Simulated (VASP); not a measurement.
Input of a VASP 6.6.1 run:

File INCAR:

```
SYSTEM = Mn3Si
PREC = Accurate
ENCUT = 500
EDIFF = 1E-6
ISMEAR = 1
SIGMA = 0.02
LREAL = .FALSE.
LASPH = .TRUE.
NELM = 200
ALGO = Normal
ISIF = 2
LWAVE = .FALSE.
LCHARG = .FALSE.
ISPIN = 2
MAGMOM = 2.05 2.79 2.79 -0.06
LORBIT = 11
NUPDOWN = 7.2
LMAXMIX = 4
GGA = PS
NBANDS = 34
GGA_COMPAT = .FALSE.
```

File KPOINTS:

```
regular mesh
0
G
  4 4 4
  0 0 0
```

Contents of POSCAR:

```
Mn3Si
1.0
    0.0000000000      2.8610000000      2.8610000000
    2.8610000000      0.0000000000      2.8610000000
    2.8610000000      2.8610000000      0.0000000000
Mn Si
3 1
Direct
    0.5000000000      0.5000000000      0.5000000000
    0.2500000000      0.2500000000      0.2500000000
    0.7500000000      0.7500000000      0.7500000000
    0.0000000000      0.0000000000      0.0000000000
```

Potentials or basis: VASP PAW PBE potentials, release 64 (Mn_pv, Si).

Launch:

```sh
$ cat potpaw_PBE.64/Mn_pv/POTCAR potpaw_PBE.64/Si/POTCAR > POTCAR
$ mpirun -np 1 vasp_std > vasp.out
```

Predict the pressure.

-0.2 GPa.

Caveat: the k points lie up to 0.48 Å⁻¹ apart; the PAW data sets were made with another functional, which shifts forces and pressure a little; the total moment is fixed, so each spin has its own Fermi level and the state may be an excited one.

Cost: the PBEsol single point behind this (4 atoms in its input) took 54 s (wall time) on one MPI rank of Intel Xeon 8481C. The host was shared with other jobs, which can slow a run.
